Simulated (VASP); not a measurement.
# Rb in VASP: single point with r2SCAN

Aim: the single point of Rb with r2SCAN.

Everything below comes from runs of VASP 6.6.1. Logs are shortened: lines on timing, memory, paths and dates and some standing lists are left out, and cuts for length are marked.

### 1 The cell of the first run

The cell holds a sublattice, 1 atom: a = 8.412 Å, b = 8.412 Å, c = 8.412 Å, α = 60.00°, β = 60.00°, γ = 60.00°.

### 2 Single point, r2SCAN

The input, POSCAR:

```
Rb
1.0
    0.0000000000      5.9483680000      5.9483680000
    5.9483680000      0.0000000000      5.9483680000
    5.9483680000      5.9483680000      0.0000000000
Rb
1
Direct
    0.5000000000      0.5000000000      0.5000000000
```

The input, INCAR.step1:

```
SYSTEM = Rb
ALGO = Normal ; EDIFF = 1E-5
ENCUT = 440 ; GGA = PE
GGA_COMPAT = .False. ; ISMEAR = 0
LASPH = .True. ; LCHARG = .False.
LREAL = .False. ; LWAVE = .True.
NBANDS = 10 ; NELM = 120
PREC = Accurate ; SIGMA = 0.1
```

The input, INCAR.step2:

```
SYSTEM = Rb
ALGO = Normal ; EDIFF = 1E-6
ENCUT = 440 ; GGA_COMPAT = .False.
ISIF = 2 ; ISMEAR = 0
ISTART = 1 ; LASPH = .True.
LCHARG = .True. ; LELF = .True.
LMIXTAU = .True. ; LREAL = .False.
LVHAR = .True. ; LWAVE = .False.
METAGGA = R2SCAN ; NBANDS = 10
NELM = 120 ; PREC = Accurate
SIGMA = 0.1
```

The input, KPOINTS:

```
k-points
0
Gamma
  4 4 4
  0 0 0
```

Potentials or basis: VASP PAW PBE potentials, release 64 (Rb_sv).

Run with:

```console
$ cat potpaw_PBE.64/Rb_sv/POTCAR > POTCAR
$ cp INCAR.step1 INCAR
$ mpirun -np 1 vasp_std > vasp.out
$ cp INCAR.step2 INCAR
$ mpirun -np 1 vasp_std > vasp.out
```

OUTCAR:

```text
SYSTEM = Rb
   EDIFF = 1E-6
   ENCUT = 440
   ISIF = 2
   ISMEAR = 0
   ISTART = 1
   LASPH = .True.
   LREAL = .False.
   METAGGA = R2SCAN
   NELM = 120
   PREC = Accurate

 ion  position               nearest neighbor table
   1  0.500  0.500  0.500-

  LATTYP: Found a face centered cubic cell.
 ALAT       =    11.8967360000

  Lattice vectors:

 A1 = (   0.0000000000,   5.9483680000,   5.9483680000)
 A2 = (   5.9483680000,   0.0000000000,   5.9483680000)
 A3 = (   5.9483680000,   5.9483680000,   0.0000000000)

Analysis of symmetry for initial positions (statically):
=====================================================================
 Subroutine PRICEL returns:
 Original cell was already a primitive cell.

 Routine SETGRP: Setting up the symmetry group for a
 face centered cubic supercell.

 Subroutine GETGRP returns: Found 48 space group operations
 (whereof 48 operations were pure point group operations)
 out of a pool of 48 trial point group operations.

The static configuration has the point symmetry O_h .

Analysis of symmetry for dynamics (positions and initial velocities):
=====================================================================
 Subroutine PRICEL returns:
 Original cell was already a primitive cell.

 Routine SETGRP: Setting up the symmetry group for a
 face centered cubic supercell.

 Subroutine GETGRP returns: Found 48 space group operations
 (whereof 48 operations were pure point group operations)
 out of a pool of 48 trial point group operations.

The dynamic configuration has the point symmetry O_h .

 Subroutine INISYM returns: Found 48 space group operations
 (whereof 48 operations are pure point group operations),
 and found     1 'primitive' translations

----------------------------------------------------------------------------------------

                                     Primitive cell

  volume of cell :     420.9432

  direct lattice vectors                    reciprocal lattice vectors
     0.000000000  5.948368000  5.948368000    -0.084056669  0.084056669  0.084056669
     5.948368000  0.000000000  5.948368000     0.084056669 -0.084056669  0.084056669
     5.948368000  5.948368000  0.000000000     0.084056669  0.084056669 -0.084056669

  length of vectors
     8.412262700  8.412262700  8.412262700     0.145590421  0.145590421  0.145590421

  position of ions in fractional coordinates (direct lattice)
     0.500000000  0.500000000  0.500000000

  ion indices of the primitive-cell ions
   primitive index   ion index
                 1           1

[... 61 lines left out ...]
   ISYM   =      2    0-nonsym 1-usesym 2-fastsym
   POTIM  = 0.5000    time-step for ionic-motion
   TEBEG  =    0.0;   TEEND  =   0.0 temperature during run
   PSTRESS=    0.0 pullay stress
   NELECT =       9.0000    total number of electrons
   NUPDOWN=      -1.0000    fix difference up-down
   EMIN   =  10.00;   EMAX   =-10.00  energy-range for DOS
   EFERMI =   0.00;   METHOD = LEGACY
   ISMEAR =     0;   SIGMA  =   0.10  broadening in eV -4-tet -1-fermi 0-gaus
   EFERMI_NEDOS =   21; number of points for ismear=-14 and -15
   IALGO  =     38    algorithm
   IMIX   =      4    mixing-type and parameters
     AMIX     =   0.40;   BMIX     =  1.00
     AMIX_MAG =   1.60;   BMIX_MAG =  1.00
  volume/ion in A,a.u.               =     420.94      2840.66
  Fermi-wavevector in a.u.,A,eV,Ry     =   0.454375  0.858644  2.809014  0.206457
  Thomas-Fermi vector in A             =   1.437345
   LORBIT       =      0    0 simple, 1 ext, 2 COOP (PROOUT), +10 PAW based schemes
   METAGGA = R2SCAN    functional components
   LHFCALC =     F    Hartree Fock is set to
   AEXX    =    0.0000 exact exchange contribution
   IVDW    =     0    specifies the selected vdW correction
   LEPSILON=     F    determine dielectric tensor
   LRPA    =     F    only Hartree local field effects (RPA)
 non-spin polarized calculation
 Gauss-broadening in eV      SIGMA  =   0.10
  energy-cutoff  :      440.00
  volume of cell :      420.94
 maximum number of plane-waves:      8904
 NGX is ok and might be reduce to    60
   NGX = 29   NGY = 29   NGZ = 29

 number of electron       9.0000000 magnetization

 Free energy of the ion-electron system (eV)
  ---------------------------------------------------
  ext. energy  EPLUGINS =         0.00000000
  ---------------------------------------------------
  free energy    TOTEN  =       -13.16312376 eV

  energy without entropy =      -13.14499595  energy(sigma->0) =      -13.15405986

 E-fermi :  -1.5281     XC(G=0):  -2.9241

 val. band max:       -1.5344531818   @ k =   0.5000   0.0000   0.0000
 cond. band min:      -1.4527023123   @ k =   0.5000   0.2500   0.0000
 fundamental gap:      0.0817508695
 Fermi energy:        -1.5281451321

 k-point     1 :       0.0000    0.0000    0.0000
  band No.  band energies     occupation
      1     -32.7749      2.00000
      2     -16.2803      2.00000
      3     -16.2803      2.00000
      4     -16.2803      2.00000
      5      -2.2283      2.00000
      6       0.9476      0.00000
      7       0.9476      0.00000
      8       0.9476      0.00000
      9       1.3063      0.00000
     10       1.3063      0.00000
[... 79 lines left out ...]
 k-point     8 :      -0.2500    0.5000    0.2500
  band No.  band energies     occupation
      1     -32.7749      2.00000
      2     -16.2804      2.00000
      3     -16.2804      2.00000
      4     -16.2804      2.00000
      5      -1.1291      0.00000
      6      -0.5426      0.00000
      7      -0.5426      0.00000
      8      -0.3147      0.00000
      9       1.3748      0.00000
     10       1.3748      0.00000

------------------------ aborting loop because EDIFF is reached ----------------------------------------

  FORCE on cell =-STRESS in cart. coord.  units (eV):
  Direction    XX          YY          ZZ          XY          YZ          ZX
  --------------------------------------------------------------------------------------
  -------------------------------------------------------------------------------------
  Total       -0.4877366     -0.4877366     -0.4877366      0.0000000      0.0000000      0.0000000
  in kB       -1.8564040     -1.8564040     -1.8564040      0.0000000      0.0000000      0.0000000
  external PRESSURE =      -1.8564040 kB  Pullay stress =       0.0000000 kB

 VOLUME and BASIS-vectors are now :
 -----------------------------------------------------------------------------
  energy-cutoff  :      440.00
  volume of cell :      420.94
      direct lattice vectors                 reciprocal lattice vectors
     0.000000000  5.948368000  5.948368000    -0.084056669  0.084056669  0.084056669
     5.948368000  0.000000000  5.948368000     0.084056669 -0.084056669  0.084056669
     5.948368000  5.948368000  0.000000000     0.084056669  0.084056669 -0.084056669

 POSITION                                       TOTAL-FORCE (eV/Angst)
 -----------------------------------------------------------------------------------
      5.94837      5.94837      5.94837         0.000000      0.000000      0.000000
 -----------------------------------------------------------------------------------
    total drift:                                0.000000     -0.000000      0.000000

  FREE ENERGIE OF THE ION-ELECTRON SYSTEM (eV)
  ---------------------------------------------------
  free  energy   TOTEN  =       -13.1631237641 eV

  energy  without entropy=      -13.1449959486  energy(sigma->0) =      -13.15405986
```

Run time: 13 min. Hardware: 1 thread of Intel Xeon 8259CL, shared host; peak memory 0.55 GiB.

Results:

- Free energy: -13.1631 eV
- Pressure: -0.2 GPa
- Band gap on the k mesh: zero (an odd number of electrons rules out a gap without spin polarisation)

Caveat: the PAW data sets were made with another functional, which shifts forces and pressure a little.

The gap in the log of VASP goes by the Fermi energy; the results here count the filled bands.